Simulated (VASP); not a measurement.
# Al64O (a cell with a defect): single point with PBE

The system is Al64O (a cell with a defect).

```
Al O
1.0
     0.00000    8.07786    8.07786
     8.07786    0.00000    8.07786
     8.07786    8.07786    0.00000
Al O
64 1
Direct
  0.00138 0.99953 0.99919
  0.99962 0.00171 0.24878
  0.99780 0.00308 0.49921
  0.99962 0.00171 0.74919
  0.99961 0.24911 0.00137
  0.00084 0.25032 0.24997
  0.00082 0.25032 0.49817
  0.99961 0.24911 0.74920
  0.99780 0.49955 0.00275
  0.00085 0.49849 0.24998
  0.99781 0.49955 0.49920
  0.99857 0.49820 0.75126
  0.99962 0.74953 0.00138
  0.99962 0.74953 0.24877
  0.99861 0.75158 0.49784
  0.99859 0.75159 0.75127
  0.25042 0.99975 0.99946
  0.25007 0.00307 0.24696
  0.25006 0.00308 0.49920
  0.25042 0.99975 0.74967
  0.25005 0.24729 0.00275
  0.24901 0.25033 0.24997
  0.25005 0.24730 0.49919
  0.24870 0.24806 0.75126
  0.25005 0.49955 0.00275
  0.25006 0.49955 0.24696
  0.24508 0.49455 0.49425
  0.24508 0.49455 0.76543
  0.25042 0.74999 0.99946
  0.24871 0.75157 0.24775
  0.24506 0.76575 0.49425
  0.24870 0.75158 0.75127
  0.50052 0.99975 0.99946
  0.50004 0.00172 0.24877
  0.50053 0.99976 0.49956
  0.50101 0.99798 0.75015
  0.50004 0.24911 0.00138
  0.50004 0.24911 0.24876
  0.50210 0.24809 0.49783
  0.50211 0.24808 0.75127
  0.50050 0.49991 0.99945
  0.50209 0.49820 0.24774
  0.51627 0.49454 0.49424
  0.50210 0.49820 0.75127
  0.50102 0.75052 0.99757
  0.50210 0.75157 0.24776
  0.50210 0.75158 0.49784
  0.50102 0.75052 0.75016
  0.75005 0.99954 0.99919
  0.75006 0.99954 0.25050
  0.75028 0.99976 0.49957
  0.75028 0.99976 0.74968
  0.75003 0.25088 0.99919
  0.75223 0.24911 0.24876
  0.75359 0.24729 0.49921
  0.75223 0.24910 0.74920
  0.75026 0.49992 0.99945
  0.75358 0.49955 0.24696
  0.75358 0.49956 0.49920
  0.75026 0.49992 0.74967
  0.75026 0.75000 0.99945
  0.75223 0.74953 0.24876
  0.75028 0.75001 0.49956
  0.74846 0.75051 0.75016
  0.31288 0.56235 0.56203
```

* Program: VASP 6.6.1
* Task: single point
* Functional: PBE
* Potentials or basis: VASP PAW PBE potentials, release 64 (Al, O)
* Cutoff: 520 eV
* k mesh: 4 × 4 × 4
* Occupations: methfessel-paxton, width 0.1 eV
* Spin: no spin polarisation

```
Pressure               : 0.7 GPa
Largest force          : 0.127 eV/Å
Band gap on the k mesh : zero (bands 99 and 100 overlap by 0.99 eV)
```

Forces in eV/Å, atoms in the order of the input:
```
Al   0.014 -0.016 -0.015
Al  -0.034  0.016 -0.035
Al  -0.034  0.032  0.013
Al  -0.016  0.033 -0.036
Al  -0.034 -0.036  0.016
Al  -0.018 -0.018 -0.017
Al   0.017  0.019 -0.017
Al   0.034  0.033  0.017
Al  -0.033  0.013  0.032
Al   0.017 -0.018  0.019
Al  -0.012  0.033  0.033
Al   0.006 -0.006  0.054
Al  -0.016 -0.036  0.033
Al   0.034  0.016  0.033
Al   0.008  0.054 -0.007
Al  -0.055 -0.007 -0.008
Al  -0.003 -0.003 -0.001
Al   0.015  0.036 -0.035
Al  -0.036 -0.015 -0.035
Al   0.002  0.004 -0.001
Al   0.014 -0.034  0.036
Al  -0.019  0.023  0.021
Al   0.035 -0.014  0.036
Al  -0.007  0.008  0.054
Al  -0.036 -0.034 -0.015
Al   0.034  0.036 -0.015
Al   0.040  0.040  0.040
Al  -0.041 -0.038  0.039
Al   0.002 -0.003  0.004
Al  -0.006  0.054  0.008
Al  -0.041  0.040 -0.039
Al  -0.054  0.007  0.007
Al  -0.002  0.001  0.002
Al  -0.034  0.033 -0.017
Al   0.001  0.004  0.001
Al   0.070 -0.070  0.073
Al  -0.035 -0.019  0.033
Al   0.017  0.032  0.033
Al   0.053  0.008 -0.006
Al  -0.008 -0.052 -0.006
Al   0.000  0.002  0.003
Al   0.052 -0.005  0.008
Al   0.040 -0.037 -0.038
Al   0.005 -0.053  0.008
Al   0.070  0.073 -0.070
Al  -0.008 -0.006 -0.052
Al   0.006  0.008 -0.052
Al  -0.073 -0.071 -0.071
Al   0.016  0.016  0.015
Al  -0.016 -0.018  0.016
Al  -0.001 -0.002 -0.004
Al   0.002  0.002 -0.004
Al  -0.016  0.016 -0.017
Al   0.019 -0.033 -0.033
Al   0.037 -0.038  0.013
Al   0.035 -0.018 -0.034
Al  -0.002 -0.004 -0.001
Al   0.036  0.013 -0.038
Al  -0.013 -0.037 -0.037
Al   0.003  0.003 -0.001
Al   0.002 -0.004  0.003
Al   0.035 -0.034 -0.018
Al   0.004 -0.002  0.001
Al  -0.073  0.074  0.073
O    0.001  0.000 -0.002
```

Levels at points of the mesh, in eV from the Fermi level:
```
           k point  band 95  band 96  band 97  band 98  band 99  band 100  band 101  band 102  band 103  band 104
(0.00, 0.00, 0.00)    -0.82    -0.82    -0.82    -0.82    -0.82     -0.78     -0.78     -0.39     -0.39     -0.38
(0.50, 0.00, 0.00)     0.03     0.03     0.04     0.05     0.05      0.07      0.08      0.08      0.09      0.21
(0.00, 0.50, 0.00)     0.03     0.03     0.04     0.05     0.05      0.07      0.08      0.08      0.09      0.21
(0.00, 0.00, 0.50)     0.03     0.03     0.04     0.05     0.05      0.07      0.08      0.08      0.09      0.21
(0.50, 0.50, 0.50)     0.03     0.03     0.04     0.05     0.05      0.07      0.08      0.08      0.09      0.21
(0.50, 0.50, 0.00)    -0.48    -0.44    -0.43    -0.42    -0.42     -0.38     -0.23     -0.23      0.14      0.37
(0.00, 0.50, 0.50)    -0.48    -0.44    -0.43    -0.42    -0.42     -0.38     -0.23     -0.23      0.14      0.37
(0.50, 0.00, 0.50)    -0.48    -0.44    -0.43    -0.42    -0.42     -0.38     -0.23     -0.23      0.14      0.37
```

Wall time 24 min on 1 × NVIDIA H100 80GB with 1 thread of AMD EPYC 7R13 Processor (Zen 3) (shared host), peak memory 4 GiB.
